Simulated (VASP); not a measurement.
MgSe:

```xyz
2
Lattice="0.0000 2.7363 2.7363 2.7363 0.0000 2.7363 2.7363 2.7363 0.0000" Properties=species:S:1:pos:R:3 pbc="T T T"
Mg    0.0000    0.0000    0.0000
Se    2.7363    2.7363    2.7363
```

Base run:

| Item | Value |
| --- | --- |
| Program | VASP 6.6.1 |
| Functional | PBE |
| Potentials or basis | VASP PAW PBE potentials, release 64 (Mg, Se) |
| Cutoff | 600 eV |
| k mesh | 10 × 10 × 10 |
| Occupations | gaussian, width 0.01 eV |
| Spin | no spin polarisation |

Its results: band gap on the k mesh 1.78 eV, indirect (least direct gap 2.52 eV); pressure 1.1 GPa.

Problem. The run is repeated on the same cell with these changes: functional from PBE to r2SCAN; cutoff from 600 eV to 660 eV; k mesh from 10 × 10 × 10 to 6 × 6 × 6. What comes out?

Solution. Band gap on the k mesh 2.44 eV, indirect (least direct gap 3.41 eV); pressure -0.3 GPa.

Several settings changed at once, so the effect can't be laid on one alone.

Caveats: the PAW data sets were made with another functional, which shifts forces and pressure a little (some runs).

A k mesh can miss the band edges.

Wall times with 2 atoms in the input: PBE single point, 29 s; r2SCAN single point, 80 s. They ran on one MPI rank of Intel Xeon 8259CL. Launch command: `mpirun -np 1 vasp_std > vasp.out`. The times give a sense of scale, and aren't a controlled comparison. The hosts were shared with other jobs, which can slow a run.
